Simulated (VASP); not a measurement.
Mn3GaC:

```
Mn Ga C
1.0
     3.89600    0.00000    0.00000
     0.00000    3.89600    0.00000
     0.00000    0.00000    7.79200
Mn Ga C
6 2 2
Direct
  0.00000 0.50000 0.25000
  0.50000 0.00000 0.25000
  0.50000 0.50000 0.00000
  0.00000 0.50000 0.75000
  0.50000 0.00000 0.75000
  0.50000 0.50000 0.50000
  0.00000 0.00000 0.00000
  0.00000 0.00000 0.50000
  0.50000 0.50000 0.25000
  0.50000 0.50000 0.75000
```

Base run:

* Program: VASP 6.6.1
* Functional: PBEsol
* Potentials or basis: VASP PAW PBE potentials, release 64 (Mn_pv, Ga_d, C)
* Cutoff: 600 eV
* k mesh: 6 × 6 × 3
* Occupations: fermi-dirac, width 0.1 eV
* Spin: collinear spin, ferrimagnetic start
* Starting moments: [3.2, 3.2, 3.2, 3.2, 3.2, -3.2, 0.0, 0.0, 0.0, 0.0] μB

Its results: pressure -16.2 GPa.

Question: The run is repeated on the same cell with these changes: spin from collinear spin, ferrimagnetic start to no spin polarisation; further incar settings from ALGO = Normal; EDIFF = 1e-06; NBANDS = 71 to ALGO = Normal; EDIFF = 1e-06; NBANDS = 67. What comes out?

Answer: Pressure -24.3 GPa.

Caveats: the cell stands under tension; the PAW data sets were made with another functional, which shifts forces and pressure a little.

Timing: of two timed runs behind this (PBEsol single point; inputs of 10 atoms), the shorter took 3.4 min of wall time and the longer 37 min, on one MPI rank of Intel Xeon 8259CL or Intel Xeon 8481C. Launch command: `mpirun -np 1 vasp_std > vasp.out`. The hosts were shared with other jobs, which can slow a run.
